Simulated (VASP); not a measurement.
# Ga3SbAs2 (I-4m2) in VASP: single point with PBE

Aim: the single point of Ga3SbAs2 with PBE.

Everything below comes from runs of VASP 6.6.1. Logs are shortened: lines on timing, memory, paths and dates and some standing lists are left out, and cuts for length are marked.

## (1) The cell of the first run

Symmetry: I-4m2, No. 119, tetragonal system. The conventional cell has a = 4.176 Å, b = 4.176 Å, c = 17.711 Å, α = 90.00°, β = 90.00°, γ = 90.00°. Within 3.3 Å of Ga (site symmetry 2mm) lie 2 As at 2.52 Å and 2 Sb at 2.64 Å. Within 3.3 Å of Ga (site symmetry -4m2) lie 4 As at 2.52 Å. Within 3.5 Å of Sb (site symmetry -4m2) lie 4 Ga at 2.64 Å. Within 3.3 Å of As (site symmetry 2mm) lie 4 Ga at 2.52 Å.

## (2) Single point, PBE

INCAR reads:

```
SYSTEM = Ga3SbAs2
PREC = Accurate
ENCUT = 520
EDIFF = 1E-6
ISMEAR = 0
SIGMA = 0.1
LREAL = .False.
LASPH = .True.
NELM = 80
ALGO = Normal
ISIF = 2
LWAVE = .False.
LCHARG = .False.
GGA = PE
NBANDS = 36
```

KPOINTS reads:

```
Automatic mesh
0
Gamma
  12 12 12
  0 0 0
```

POSCAR reads:

```
Ga3SbAs2
1.0
   -2.0878419149      2.0878419149      8.8556892576
    2.0878419149     -2.0878419149      8.8556892576
    2.0878419149      2.0878419149     -8.8556892576
Ga Sb As
3 1 2
Direct
    0.8411613079      0.8411613079      0.0000000000
    0.5000000000      0.5000000000      0.0000000000
    0.1588386921      0.1588386921      0.0000000000
    0.2500000000      0.7500000000      0.5000000000
    0.5793807788      0.0793807788      0.5000000000
    0.9206192212      0.4206192212      0.5000000000
```

Potentials or basis: VASP PAW PBE potentials, release 64 (Ga_d, Sb, As).

Started as:

```
> cat potpaw_PBE.64/Ga_d/POTCAR potpaw_PBE.64/Sb/POTCAR potpaw_PBE.64/As/POTCAR > POTCAR
> mpirun -np 1 vasp_std > vasp.out
```

OUTCAR:

```text
SYSTEM = Ga3SbAs2
   PREC = Accurate
   ENCUT = 520
   EDIFF = 1E-6
   ISMEAR = 0
   LREAL = .False.
   LASPH = .True.
   NELM = 80
   ISIF = 2
   GGA = PE

 ion  position               nearest neighbor table
   1  0.841  0.841  0.000-   6 2.52   6 2.52   4 2.64   4 2.64
   2  0.500  0.500  0.000-   5 2.52   6 2.52   5 2.52   6 2.52
   3  0.159  0.159  0.000-   5 2.52   5 2.52   4 2.64   4 2.64
   4  0.250  0.750  0.500-   1 2.64   3 2.64   1 2.64   3 2.64
   5  0.579  0.079  0.500-   2 2.52   2 2.52   3 2.52   3 2.52
   6  0.921  0.421  0.500-   2 2.52   2 2.52   1 2.52   1 2.52

  LATTYP: Found a body centered tetragonal cell.
 ALAT       =     4.1756838298
 C/A-ratio  =     4.2415516206

  Lattice vectors:

 A1 = (  -2.0878419149,   2.0878419149,   8.8556892576)
 A2 = (   2.0878419149,  -2.0878419149,   8.8556892576)
 A3 = (   2.0878419149,   2.0878419149,  -8.8556892576)

Analysis of symmetry for initial positions (statically):
=====================================================================
 Subroutine PRICEL returns:
 Original cell was already a primitive cell.

 Routine SETGRP: Setting up the symmetry group for a
 body centered tetragonal supercell.

 Subroutine GETGRP returns: Found  8 space group operations
 (whereof  8 operations were pure point group operations)
 out of a pool of 16 trial point group operations.

The static configuration has the point symmetry D_2d.

Analysis of symmetry for dynamics (positions and initial velocities):
=====================================================================
 Subroutine PRICEL returns:
 Original cell was already a primitive cell.

 Routine SETGRP: Setting up the symmetry group for a
 body centered tetragonal supercell.

 Subroutine GETGRP returns: Found  8 space group operations
 (whereof  8 operations were pure point group operations)
 out of a pool of 16 trial point group operations.

The dynamic configuration has the point symmetry D_2d.

 Subroutine INISYM returns: Found  8 space group operations
 (whereof  8 operations are pure point group operations),
 and found     1 'primitive' translations

----------------------------------------------------------------------------------------

                                     Primitive cell

  volume of cell :     154.4108

  direct lattice vectors                    reciprocal lattice vectors
    -2.087841915  2.087841915  8.855689258     0.000000000  0.239481733  0.056460879
     2.087841915 -2.087841915  8.855689258     0.239481733  0.000000000  0.056460879
     2.087841915  2.087841915 -8.855689258     0.239481733  0.239481733  0.000000000

  length of vectors
     9.334955809  9.334955809  9.334955809     0.246047417  0.246047417  0.338678315

  position of ions in fractional coordinates (direct lattice)
     0.841161308  0.841161308  0.000000000
     0.500000000  0.500000000  0.000000000
     0.158838692  0.158838692  0.000000000
     0.250000000  0.750000000  0.500000000
     0.579380779  0.079380779  0.500000000
     0.920619221  0.420619221  0.500000000

  ion indices of the primitive-cell ions
   primitive index   ion index
                 1           1
                 2           2
                 3           3
                 4           4
                 5           5
                 6           6

----------------------------------------------------------------------------------------

 KPOINTS: Automatic mesh

Automatic generation of k-mesh.
 Grid dimensions read from file:
 generate k-points for:   12   12   12

 Generating k-lattice:

  Cartesian coordinates                     Fractional coordinates (reciprocal lattice)
     0.000000000  0.019956811  0.004705073     0.083333333  0.000000000  0.000000000
     0.019956811  0.000000000  0.004705073     0.000000000  0.083333333  0.000000000
     0.019956811  0.019956811  0.000000000     0.000000000  0.000000000  0.083333333

  Length of vectors
     0.020503951  0.020503951  0.028223193

  Shift w.r.t. Gamma in fractional coordinates (k-lattice)
     0.000000000  0.000000000  0.000000000

 Subroutine IBZKPT returns following result:
 ===========================================

 Found    163 irreducible k-points:

 Following reciprocal coordinates:
            Coordinates               Weight
  0.000000  0.000000  0.000000      1.000000
  0.083333  0.000000  0.000000      8.000000
  0.166667  0.000000  0.000000      8.000000
  0.250000  0.000000  0.000000      8.000000
  0.333333 -0.000000  0.000000      8.000000
  0.416667  0.000000 -0.000000      8.000000
[... 16 lines left out ...]
  0.500000  0.166667 -0.000000     16.000000
 -0.416667  0.166667  0.000000     16.000000
 [... further k-points ...]
   k-points           NKPTS =    163   k-points in BZ     NKDIM =    163   number of bands    NBANDS=     36
   number of dos      NEDOS =    301   number of ions     NIONS =      6
   total plane-waves  NPLWV = 343000
   dimension x,y,z NGX =    70 NGY =   70 NGZ =   70
   dimension x,y,z NGXF=   140 NGYF=  140 NGZF=  140
   ions per type =               3   1   2
   NGX,Y,Z   is equivalent  to a cutoff of  12.47, 12.47, 12.47 a.u.
   NGXF,Y,Z  is equivalent  to a cutoff of  24.93, 24.93, 24.93 a.u.
 SYSTEM =  Ga3SbAs2
   PREC   = accura    normal or accurate (medium, high low for compatibility)
   ISTART =      0    job   : 0-new  1-cont  2-samecut
   ICHARG =      2    charge: 1-file 2-atom 10-const
   ISPIN  =      1    spin polarized calculation?
   LNONCOLLINEAR =      F non collinear calculations
   LSORBIT =      F    spin-orbit coupling
   LASPH  =      T    aspherical Exc in radial PAW
   ENCUT  =  520.0 eV  38.22 Ry    6.18 a.u.  17.36 17.36 17.36*2*pi/ulx,y,z
   NELM   =     80;   NELMIN=  2; NELMDL= -5     # of ELM steps
   EDIFF  = 0.1E-05   stopping-criterion for ELM
   LREAL  =      F    real-space projection
   EDIFFG = 0.1E-04   stopping-criterion for IOM
   NSW    =      0    number of steps for IOM
   IBRION =     -1    ionic relax: 0-MD 1-quasi-New 2-CG
   NFREE  =      0    steps in history (QN), initial steepest desc. (CG)
   ISIF   =      2    stress and relaxation
   ISYM   =      2    0-nonsym 1-usesym 2-fastsym
   POTIM  = 0.5000    time-step for ionic-motion
   TEBEG  =    0.0;   TEEND  =   0.0 temperature during run
   PSTRESS=    0.0 pullay stress
   NELECT =      54.0000    total number of electrons
   NUPDOWN=      -1.0000    fix difference up-down
   EMIN   =  10.00;   EMAX   =-10.00  energy-range for DOS
   EFERMI =   0.00;   METHOD = LEGACY
   ISMEAR =     0;   SIGMA  =   0.10  broadening in eV -4-tet -1-fermi 0-gaus
   EFERMI_NEDOS =   21; number of points for ismear=-14 and -15
   IALGO  =     38    algorithm
   IMIX   =      4    mixing-type and parameters
     AMIX     =   0.40;   BMIX     =  1.00
     AMIX_MAG =   1.60;   BMIX_MAG =  1.00
  volume/ion in A,a.u.               =      25.74       173.67
  Fermi-wavevector in a.u.,A,eV,Ry     =   1.153401  2.179611 18.100283  1.330333
  Thomas-Fermi vector in A             =   2.290045
   LORBIT       =      0    0 simple, 1 ext, 2 COOP (PROOUT), +10 PAW based schemes
   GGA     = PE    functional components
   LHFCALC =     F    Hartree Fock is set to
   AEXX    =    0.0000 exact exchange contribution
   IVDW    =     0    specifies the selected vdW correction
   LEPSILON=     F    determine dielectric tensor
   LRPA    =     F    only Hartree local field effects (RPA)
 non-spin polarized calculation
 Gauss-broadening in eV      SIGMA  =   0.10
  energy-cutoff  :      520.00
  volume of cell :      154.41
 maximum number of plane-waves:      4180
 NGX is ok and might be reduce to    70

 number of electron      53.9999996 magnetization

 Free energy of the ion-electron system (eV)
  ---------------------------------------------------
  ext. energy  EPLUGINS =         0.00000000
  ---------------------------------------------------
  free energy    TOTEN  =       -23.77342111 eV

  energy without entropy =      -23.77325356  energy(sigma->0) =      -23.77333734

 E-fermi :   4.0323     XC(G=0):  -9.2053

 val. band max:        3.9518272953   @ k =   0.0000   0.0000   0.0000
 cond. band min:       4.2276084707   @ k =  -0.0833  -0.0833   0.0833
 fundamental gap:      0.2757811754
 Fermi energy:         4.0322701524

 k-point     1 :       0.0000    0.0000    0.0000
  band No.  band energies     occupation
      1     -11.0570      2.00000
      2     -10.9952      2.00000
      3     -10.9952      2.00000
      4     -10.9803      2.00000
      5     -10.9629      2.00000
      6     -10.9487      2.00000
[... 28 lines left out ...]
     35       7.2918      0.00000
     36      10.5049      0.00000

 k-point     2 :       0.0833    0.0000    0.0000
  band No.  band energies     occupation
      1     -11.0563      2.00000
      2     -10.9992      2.00000
      3     -10.9950      2.00000
      4     -10.9772      2.00000
      5     -10.9622      2.00000
      6     -10.9478      2.00000
[... 28 lines left out ...]
     35       7.5382      0.00000
     36      10.2635      0.00000

 k-point     3 :       0.1667    0.0000    0.0000
  band No.  band energies     occupation
      1     -11.0544      2.00000
      2     -11.0073      2.00000
      3     -10.9945      2.00000
      4     -10.9720      2.00000
      5     -10.9604      2.00000
      6     -10.9456      2.00000
[... 28 lines left out ...]
     35       8.2419      0.00000
     36       9.3882      0.00000
[... 742 lines left out ...]
 k-point    23 :       0.5000    0.1667   -0.0000
  band No.  band energies     occupation
      1     -11.0524      2.00000
      2     -11.0384      2.00000
      3     -10.9870      2.00000
      4     -10.9686      2.00000
      5     -10.9561      2.00000
      6     -10.9473      2.00000
[... 28 lines left out ...]
     35       9.0443      0.00000
     36       9.3519      0.00000

 k-point    24 :      -0.4167    0.1667    0.0000
  band No.  band energies     occupation
      1     -11.0521      2.00000
      2     -11.0368      2.00000
      3     -10.9875      2.00000
      4     -10.9684      2.00000
      5     -10.9559      2.00000
      6     -10.9466      2.00000
[... 28 lines left out ...]
     35       9.1016      0.00000
     36       9.6006      0.00000

 [... further k-points ...]

------------------------ aborting loop because EDIFF is reached ----------------------------------------

  FORCE on cell =-STRESS in cart. coord.  units (eV):
  Direction    XX          YY          ZZ          XY          YZ          ZX
  --------------------------------------------------------------------------------------
  -------------------------------------------------------------------------------------
  Total        0.1270542      0.1270542      0.1260203      0.0000000      0.0000000      0.0000000
  in kB        1.3183237      1.3183237      1.3075961      0.0000000      0.0000000      0.0000000
  external PRESSURE =       1.3147478 kB  Pullay stress =       0.0000000 kB

 VOLUME and BASIS-vectors are now :
 -----------------------------------------------------------------------------
  energy-cutoff  :      520.00
  volume of cell :      154.41
      direct lattice vectors                 reciprocal lattice vectors
    -2.087841915  2.087841915  8.855689258     0.000000000  0.239481733  0.056460879
     2.087841915 -2.087841915  8.855689258     0.239481733  0.000000000  0.056460879
     2.087841915  2.087841915 -8.855689258     0.239481733  0.239481733  0.000000000

 POSITION                                       TOTAL-FORCE (eV/Angst)
 -----------------------------------------------------------------------------------
      0.00000      0.00000     14.89813        -0.000000      0.000000      0.003643
      0.00000      0.00000      8.85569         0.000000     -0.000000     -0.000000
      0.00000      0.00000      2.81325        -0.000000      0.000000     -0.003643
      2.08784      0.00000      4.42784         0.000000     -0.000000     -0.000000
     -0.00000      2.08784      1.40594         0.000000     -0.000000     -0.000652
      0.00000      2.08784      7.44975         0.000000     -0.000000      0.000652
 -----------------------------------------------------------------------------------
    total drift:                               -0.000002      0.000002      0.000000

  FREE ENERGIE OF THE ION-ELECTRON SYSTEM (eV)
  ---------------------------------------------------
  free  energy   TOTEN  =       -23.7734211105 eV

  energy  without entropy=      -23.7732535631  energy(sigma->0) =      -23.77333734
```

Wall time 34 min (1 thread of Intel Xeon 6975P-C (Granite Rapids), shared host); peak memory 1.2 GiB.

What came out:

```yaml
Free_energy: -23.7734 eV
Pressure: 0.1 GPa
Largest_force: 0.004 eV/Å
Band_gap_on_the_k_mesh: zero (filled and empty bands touch)
```

Forces in eV/Å, atoms in the order of the input:
```
Ga   0.000  0.000  0.004
Ga   0.000  0.000  0.000
Ga   0.000  0.000 -0.004
Sb   0.000  0.000  0.000
As   0.000  0.000 -0.001
As   0.000  0.000  0.001
```

Levels at points of the mesh, in eV from the Fermi level:
| k point | band 25 | band 26 | band 27 | band 28 | band 29 | band 30 |
| --- | --- | --- | --- | --- | --- | --- |
| (0.00, 0.00, 0.00) | -0.30 | -0.20 | -0.08 | -0.08 | 1.15 | 1.26 |
| (0.50, 0.00, 0.00) | -1.59 | -1.25 | -0.64 | 0.40 | 1.62 | 2.24 |
| (0.50, 0.50, 0.00) | -3.10 | -2.64 | -2.60 | 1.23 | 1.29 | 2.70 |
| (0.50, 0.50, 0.50) | -1.40 | -0.75 | -0.75 | 1.14 | 1.26 | 1.71 |

Caveat: semilocal functionals underestimate gaps, and a narrow one can read as zero; spin-orbit coupling is left out, which moves the levels of the heavy elements.

The gap in the log of VASP goes by the Fermi energy; the results here count the filled bands.